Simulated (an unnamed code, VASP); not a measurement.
**One calculation of PdSeO, two programs**

```
Pd O Se
1.0
     3.37910    0.00000    0.00000
    -1.68955    2.80933    0.00000
     0.00000    0.00000   29.35268
Pd O Se
1 1 1
Direct
  0.00130 0.00260 0.31185
  0.33740 0.67481 0.34490
  0.66130 0.32259 0.26309
```

Change from the starting cell: uniaxial_y strain -4.0%.

Alike in both runs: task single point; functional PBE; k mesh 12 × 12 × 1; occupations fermi-dirac, width 0.02 eV; no spin polarisation.

```csv
,VASP,unnamed code
version,VASP 6.6.1,unnamed code
potentials or method,"VASP PAW PBE potentials, release 64 (Pd, O, Se)","plane waves, PAW"
plane-wave cutoff (eV),520,420
valence electrons in the cell,22,40
```

|  | VASP | unnamed code | unnamed code less VASP |
| --- | --- | --- | --- |
| rms of the force components (eV/Å) | 0.151 | 0.145 | -0.0067 |

Atom by atom the forces differ by 0.012 eV/Å (rms over components). VASP's potentials hold 22 valence electrons a cell and the unnamed code's 40, so a difference there can come from the potentials and not from the codes.

Time and hardware:

|  | VASP | unnamed code |
| --- | --- | --- |
| wall time | not given | 20 s |
| run on | 1 core | 4 threads |
| processor | Intel Xeon 6975P-C (Granite Rapids) | Arm Neoverse N1 |
| launch command | `mpirun -np 1 vasp_std > vasp.out` | `dft run input.yaml --threads 4 --pin off --max-ram 5529MiB --backend cpu --events-out ev --progress --plain --runs-dir out` |

Each time is that of a single run on a host shared with other jobs, which can slow it. A run may also have computed things that aren't shown. The unnamed code was a development build.
